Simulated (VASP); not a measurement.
# Zn3Se2S (P3m1) in VASP: further runs, part 2 of 2

VASP 6.6.1.

### 4 Single point, PBE (20.38 Å³/atom)

This run uses another cell than the first one, of 20.38 Å³/atom.

The input, INCAR:

```
PREC = Accurate
ENCUT = 520
EDIFF = 1E-6
ISMEAR = 0
SIGMA = 0.02
LREAL = False
LASPH = True
NELM = 60
ALGO = Normal
ISIF = 2
LWAVE = False
LCHARG = False
GGA = PE
NBANDS = 36
```

The input, KPOINTS:

```
Automatic mesh
0
Gamma
  12 12 4
```

The input, POSCAR:

```
Zn3Se2S
1.0
    3.8609375875      0.0000000280      0.0000000000
   -1.9304688180      3.3436700192      0.0000000000
    0.0000000000      0.0000000000      9.4716649499
Zn Se S
3 2 1
Direct
    0.0000000000      0.0000000000      0.9896607963
    0.6666666667      0.3333333333      0.3328959803
    0.3333333333      0.6666666667      0.6768672858
    0.6666666667      0.3333333333      0.0799807833
    0.3333333333      0.6666666667      0.4225581552
    0.0000000000      0.0000000000      0.7480359990
```

Potentials or basis: VASP PAW PBE potentials, release 64 (Zn, Se, S).

The run is started by

```bash
$ cat potpaw_PBE.64/Zn/POTCAR potpaw_PBE.64/Se/POTCAR potpaw_PBE.64/S/POTCAR > POTCAR
$ mpirun -np 1 vasp_std > vasp.out
```

OUTCAR:

```text
PREC = Accurate
   ENCUT = 520
   EDIFF = 1E-6
   ISMEAR = 0
   LREAL = False
   LASPH = True
   NELM = 60
   ISIF = 2
   GGA = PE

 ion  position               nearest neighbor table
   1  0.000  0.000  0.990-   6 2.29   4 2.39   4 2.39   4 2.39
   2  0.667  0.333  0.333-   5 2.39   5 2.39   5 2.39   4 2.40
   3  0.333  0.667  0.677-   6 2.33   6 2.33   6 2.33   5 2.41
   4  0.667  0.333  0.080-   1 2.39   1 2.39   1 2.39   2 2.40
   5  0.333  0.667  0.423-   2 2.39   2 2.39   2 2.39   3 2.41
   6  0.000  0.000  0.748-   1 2.29   3 2.33   3 2.33   3 2.33

  LATTYP: Found a hexagonal cell.
 ALAT       =     3.8609375875
 C/A-ratio  =     2.4532033309

  Lattice vectors:

 A1 = (   3.8609375875,   0.0000000280,   0.0000000000)
 A2 = (  -1.9304688180,   3.3436700192,   0.0000000000)
 A3 = (   0.0000000000,   0.0000000000,   9.4716649499)

Analysis of symmetry for initial positions (statically):
=====================================================================
 Subroutine PRICEL returns:
 Original cell was already a primitive cell.

 Routine SETGRP: Setting up the symmetry group for a
 hexagonal supercell.

 Subroutine GETGRP returns: Found  6 space group operations
 (whereof  6 operations were pure point group operations)
 out of a pool of 24 trial point group operations.

The static configuration has the point symmetry C_3v.

Analysis of symmetry for dynamics (positions and initial velocities):
=====================================================================
 Subroutine PRICEL returns:
 Original cell was already a primitive cell.

 Routine SETGRP: Setting up the symmetry group for a
 hexagonal supercell.

 Subroutine GETGRP returns: Found  6 space group operations
 (whereof  6 operations were pure point group operations)
 out of a pool of 24 trial point group operations.

The dynamic configuration has the point symmetry C_3v.

[... 128 lines left out ...]
  Fermi-wavevector in a.u.,A,eV,Ry     =   1.246690  2.355903 21.146674  1.554237
  Thomas-Fermi vector in A             =   2.380856
   LORBIT       =      0    0 simple, 1 ext, 2 COOP (PROOUT), +10 PAW based schemes
   GGA     = PE    functional components
   LHFCALC =     F    Hartree Fock is set to
   AEXX    =    0.0000 exact exchange contribution
   IVDW    =     0    specifies the selected vdW correction
   LEPSILON=     F    determine dielectric tensor
   LRPA    =     F    only Hartree local field effects (RPA)
 non-spin polarized calculation
 Gauss-broadening in eV      SIGMA  =   0.02
  energy-cutoff  :      520.00
  volume of cell :      122.28
 maximum number of plane-waves:      3339
 NGX is ok and might be reduce to    30

 number of electron      54.0000003 magnetization

 Free energy of the ion-electron system (eV)
  ---------------------------------------------------
  ext. energy  EPLUGINS =         0.00000000
  ---------------------------------------------------
  free energy    TOTEN  =       -18.59028473 eV

  energy without entropy =      -18.59028473  energy(sigma->0) =      -18.59028473

 E-fermi :   2.6499     XC(G=0):  -9.7210

 val. band max:        2.4942207440   @ k =   0.0000   0.0000   0.0000
 cond. band min:       4.1065161071   @ k =   0.0000   0.0000   0.0000
 fundamental gap:      1.6122953631
 Fermi energy:         2.6498774686

 k-point     1 :       0.0000    0.0000    0.0000
  band No.  band energies     occupation
      1     -11.3135      2.00000
      2     -10.6423      2.00000
      3     -10.6217      2.00000
      4      -4.4827      2.00000
      5      -4.4827      2.00000
      6      -4.4193      2.00000
[... 925 lines left out ...]
     35       9.1451      0.00000
     36       9.3931      0.00000

 [... further k-points ...]

------------------------ aborting loop because EDIFF is reached ----------------------------------------

  FORCE on cell =-STRESS in cart. coord.  units (eV):
  Direction    XX          YY          ZZ          XY          YZ          ZX
  --------------------------------------------------------------------------------------
  -------------------------------------------------------------------------------------
  Total        5.5655388      5.5655388      5.5741420     -0.0000000     -0.0000000      0.0000000
  in kB       72.9248055     72.9248055     73.0375322     -0.0000000     -0.0000000      0.0000000
  external PRESSURE =      72.9623811 kB  Pullay stress =       0.0000000 kB

 VOLUME and BASIS-vectors are now :
 -----------------------------------------------------------------------------
  energy-cutoff  :      520.00
  volume of cell :      122.28
      direct lattice vectors                 reciprocal lattice vectors
     3.860937588  0.000000028  0.000000000     0.259004445  0.149536288  0.000000000
    -1.930468818  3.343670019  0.000000000    -0.000000002  0.299072573  0.000000000
     0.000000000  0.000000000  9.471664950     0.000000000  0.000000000  0.105578059

 POSITION                                       TOTAL-FORCE (eV/Angst)
 -----------------------------------------------------------------------------------
      0.00000      0.00000      9.37374         0.000000     -0.000000     -0.005690
      1.93047      1.11456      3.15308        -0.000000     -0.000000     -0.000016
     -0.00000      2.22911      6.41106         0.000000     -0.000000      0.009201
      1.93047      1.11456      0.75755         0.000000      0.000000     -0.000630
     -0.00000      2.22911      4.00233        -0.000000      0.000000      0.002547
      0.00000      0.00000      7.08515        -0.000000      0.000000     -0.005412
 -----------------------------------------------------------------------------------
    total drift:                               -0.000001      0.000003      0.003172

  FREE ENERGIE OF THE ION-ELECTRON SYSTEM (eV)
  ---------------------------------------------------
  free  energy   TOTEN  =       -18.5902847349 eV

  energy  without entropy=      -18.5902847349  energy(sigma->0) =      -18.59028473
```

Run time: 10 min. Hardware: 1 thread of Intel Xeon 8259CL, shared host; peak memory 0.42 GiB.

What came out:

| Item | Value |
| --- | --- |
| Free energy | -18.5903 eV |
| Pressure | 7.3 GPa |
| Largest force | 0.009 eV/Å |
| Band gap on the k mesh | 1.61 eV |

Forces in eV/Å, atoms in the order of the input:
```
Zn   0.000  0.000 -0.006
Zn   0.000  0.000  0.000
Zn   0.000  0.000  0.009
Se   0.000  0.000 -0.001
Se   0.000  0.000  0.003
S    0.000  0.000 -0.005
```

Caveat: the cell stands under pressure. A k mesh can miss the band edges.

### 5 Single point, PBE (21.05 Å³/atom)

This run uses another cell than the first one, of 21.05 Å³/atom.

The input, INCAR:

```
SYSTEM = Zn3Se2S
PREC = Accurate
ENCUT = 520
EDIFF = 1E-6
ISMEAR = 0
SIGMA = 0.02
LREAL = .False.
LASPH = .True.
NELM = 60
ALGO = Normal
ISIF = 2
LWAVE = .False.
LCHARG = .False.
GGA = PE
NBANDS = 36
```

The input, KPOINTS:

```
Automatic mesh
0
Gamma
  12 12 4
  0 0 0
```

The input, POSCAR:

```
Zn3Se2S
1.0
    3.9032383255      0.0000000283      0.0000000000
   -1.9516191873      3.3803035328      0.0000000000
    0.0000000000      0.0000000000      9.5730033723
Zn Se S
3 2 1
Direct
    0.0000000000      0.0000000000      0.9899405522
    0.6666666667      0.3333333333      0.3329564833
    0.3333333333      0.6666666667      0.6765369617
    0.6666666667      0.3333333333      0.0798953076
    0.3333333333      0.6666666667      0.4222463110
    0.0000000000      0.0000000000      0.7484233842
```

The run is started by

```bash
$ cat potpaw_PBE.64/Zn/POTCAR potpaw_PBE.64/Se/POTCAR potpaw_PBE.64/S/POTCAR > POTCAR
$ mpirun -np 1 vasp_std > vasp.out
```

It took 12 min on 1 thread of Intel Xeon 8259CL, shared host; peak memory 0.43 GiB.

The run converged. Its results:

| Item | Value |
| --- | --- |
| Free energy | -18.7383 eV |
| Pressure | 4.5 GPa |
| Largest force | 0.005 eV/Å |
| Band gap on the k mesh | 1.49 eV |

Forces in eV/Å, atoms in the order of the input:
```
Zn   0.000  0.000 -0.004
Zn   0.000  0.000  0.001
Zn   0.000  0.000  0.005
Se   0.000  0.000 -0.001
Se   0.000  0.000  0.003
S    0.000  0.000 -0.005
```

Levels at points of the mesh, in eV from the valence-band top:
| k point | band 23 | band 24 | band 25 | band 26 | band 27 | band 28 | band 29 | band 30 | band 31 | band 32 |
| --- | --- | --- | --- | --- | --- | --- | --- | --- | --- | --- |
| (0.00, 0.00, 0.00) | -0.57 | -0.57 | -0.18 | 0.00 | 0.00 | 1.49 | 2.73 | 3.07 | 5.81 | 5.81 |
| (0.50, 0.00, 0.00) | -2.51 | -2.14 | -2.02 | -1.55 | -1.23 | 2.87 | 3.46 | 3.74 | 3.86 | 5.68 |
| (0.00, 0.00, 0.50) | -1.28 | -0.42 | -0.42 | -0.13 | -0.13 | 2.40 | 2.87 | 2.93 | 5.69 | 6.08 |
| (0.50, 0.00, 0.50) | -2.78 | -2.45 | -1.90 | -1.06 | -0.97 | 2.69 | 3.32 | 3.61 | 4.53 | 4.75 |

Caveat: the cell stands under pressure.

### 6 Relaxation of shape and atoms at fixed volume, PBE (24.63 Å³/atom)

This run uses another cell than the first one, of 24.63 Å³/atom.

The input, INCAR:

```
PREC     = Accurate       # precision mode
ENCUT    = 600            # plane-wave cutoff, eV
EDIFF    = 1E-6           # SCF threshold, eV
ISMEAR   = 0              # smearing method
SIGMA    = 0.02           # smearing width, eV
LREAL    = False          # projectors in reciprocal space
LASPH    = True           # aspherical terms in the spheres
NELM     = 100            # most SCF steps
ALGO     = Normal         # electronic algorithm
ISIF     = 4              # what is computed and relaxed
LWAVE    = False          # write WAVECAR
LCHARG   = False          # write CHGCAR
GGA      = PE             # functional
IBRION   = 2              # ionic algorithm
NSW      = 50             # ionic steps
EDIFFG   = -0.01          # ionic threshold
```

The input, KPOINTS:

```
Automatic mesh
0
Gamma
  12 12 4
```

The input, POSCAR:

```
Zn3Se2S
1.0
    4.1142596733      0.0000000299      0.0000000000
   -2.0571298625      3.5630533799      0.0000000000
    0.0000000000      0.0000000000     10.0827682349
Zn Se S
3 2 1
Direct
    0.0000000000      0.0000000000      0.9907905103
    0.6666666667      0.3333333333      0.3331620184
    0.3333333333      0.6666666667      0.6756053401
    0.6666666667      0.3333333333      0.0795133105
    0.3333333333      0.6666666667      0.4212434653
    0.0000000000      0.0000000000      0.7496843554
```

Potentials or basis: VASP PAW PBE potentials, release 64 (Zn, Se, S).

The run is started by

```bash
$ cat potpaw_PBE.64/Zn/POTCAR potpaw_PBE.64/Se/POTCAR potpaw_PBE.64/S/POTCAR > POTCAR
$ mpirun -np 1 vasp_std > vasp.out
```

Run time: 14 min. Hardware: 1 thread of Oxide Virtual Turin-like, shared host; peak memory 0.56 GiB.

The run converged. Its results:

```yaml
Free_energy: -18.6527 eV
Energy_gained_by_relaxing: 0.0 meV/atom
Ionic_steps: 3
Pressure_after_relaxing: -4.5 GPa
Largest_force_after_relaxing: 0.004 eV/Å
Band_gap_on_the_k_mesh: 0.91 eV
```

Forces on the atoms (eV/Å):
```
Zn   0.000  0.000  0.004
Zn   0.000  0.000 -0.001
Zn   0.000  0.000 -0.002
Se   0.000  0.000 -0.001
Se   0.000  0.000 -0.002
S    0.000  0.000  0.002
```

The path:
```csv
step,energy change (eV),largest force (eV/Å),pressure (GPa),volume (Å³)
1,0.0000,0.0389,-4.53,147.81
2,-0.0001,0.0205,-4.52,147.81
3,-0.0001,0.0043,-4.52,147.81
```

Final structure:
```xyz
6
Lattice="4.1152 0.0000 0.0000 -2.0576 3.5639 0.0000 0.0000 0.0000 10.0781" Properties=species:S:1:pos:R:3 pbc="T T T"
Zn    4.1152    0.0000    9.9843
Zn    2.0576    1.1880    3.3593
Zn    0.0000    2.3759    6.8069
Se    2.0576    1.1880    0.7997
Se    0.0000    2.3759    4.2445
S    -2.0576    3.5639    7.5592
```

Levels at points of the mesh, in eV from the valence-band top:
```
           k point  band 23  band 24  band 25  band 26  band 27  band 28  band 29  band 30  band 31  band 32
(0.00, 0.00, 0.00)    -0.44    -0.44    -0.14     0.00     0.00     0.91     2.42     2.67     5.89     5.89
(0.50, 0.00, 0.00)    -1.95    -1.70    -1.60    -1.20    -0.95     3.20     3.34     3.47     3.56     5.69
(0.00, 0.00, 0.50)    -1.01    -0.33    -0.33    -0.09    -0.09     2.01     2.30     2.53     5.61     6.01
(0.50, 0.00, 0.50)    -2.16    -1.89    -1.47    -0.81    -0.75     2.42     3.48     3.71     4.38     4.59
```

### 7 Overview

| task | cell | k mesh | cutoff (eV) | smearing | gap on the mesh (eV) | pressure (GPa) | largest force (eV/Å) |
| --- | --- | --- | --- | --- | --- | --- | --- |
| single point | a = 3.986, b = 3.986, c = 9.766 Å, angles 90.0, 90.0, 120.0°, 6 atoms, atomic positions A | 6 × 6 × 2 | 520 | gaussian 0.1 eV | 1.26 | 0.2 | 0.01 |
| single point | a = 3.818, b = 3.818, c = 9.368 Å, angles 90.0, 90.0, 120.0°, 6 atoms, atomic positions B | 12 × 12 × 4 | 520 | gaussian 0.02 eV | 1.74 | 10.6 | 0.01 |
| single point | a = 3.861, b = 3.861, c = 9.472 Å, angles 90.0, 90.0, 120.0°, 6 atoms, atomic positions C | 12 × 12 × 4 | 520 | gaussian 0.02 eV | 1.61 | 7.3 | 0.01 |
| single point | a = 3.903, b = 3.903, c = 9.573 Å, angles 90.0, 90.0, 120.0°, 6 atoms, atomic positions D | 12 × 12 × 4 | 520 | gaussian 0.02 eV | 1.49 | 4.5 | 0.01 |
| relaxation of shape and atoms at fixed volume | relaxed from a = 4.114, b = 4.114, c = 10.083 Å, angles 90.0, 90.0, 120.0°, 6 atoms, atomic positions E | 12 × 12 × 4 | 600 | gaussian 0.02 eV | 0.91 | -4.5 | - |

Alike in all rows: level PBE; potentials or basis VASP PAW PBE potentials, release 64 (Zn, Se, S); no spin polarisation.

Caveats: the cell stands under pressure (at least some runs).

Total energies depend on the potentials used, so only differences within one code and one set of settings carry meaning.
